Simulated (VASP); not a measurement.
Here is a VASP 6.6.1 calculation.

INCAR

```
SYSTEM = Cl
ALGO     = Normal         ! electronic algorithm
EDIFF    = 1E-6           ! SCF threshold, eV
ENCUT    = 500            ! plane-wave cutoff, eV
GGA      = PE             ! functional
GGA_COMPAT= .FALSE.      
ISIF     = 2              ! what is computed and relaxed
ISMEAR   = -1             ! smearing method
LASPH    = .TRUE.         ! aspherical terms in the spheres
LCHARG   = .FALSE.        ! write CHGCAR
LREAL    = .FALSE.        ! projectors in reciprocal space
LWAVE    = .FALSE.        ! write WAVECAR
NBANDS   = 14             ! bands
NELM     = 120            ! most SCF steps
PREC     = Accurate       ! precision mode
SIGMA    = 0.05           ! smearing width, eV
```

The input KPOINTS:

```
k-points
0
G
  12 12 12
  0 0 0
```

File POSCAR:

```
Cl
1.0
    0.0000000000      2.9206097770      2.9206097770
    2.9206097770      0.0000000000      2.9206097770
    2.9206097770      2.9206097770      0.0000000000
Cl
2
Direct
   -0.1250000000     -0.1250000000     -0.1250000000
    0.1250000000      0.1250000000      0.1250000000
```

Potentials or basis: VASP PAW PBE potentials, release 64 (Cl).

Run with:

```console
$ cat potpaw_PBE.64/Cl/POTCAR > POTCAR
$ mpirun -np 1 vasp_std > vasp.out
```

What does it give for the band gap on the k mesh?

Zero (bands 7 and 8 overlap by 2.11 eV).

Estimate the pressure.

10.9 GPa.

Caveat: the cell stands under pressure.

Run time: the PBE single point behind this (2 atoms in its input) took 39 s of wall time on one MPI rank of Intel Xeon 8481C. The host was shared with other jobs, which can slow a run.
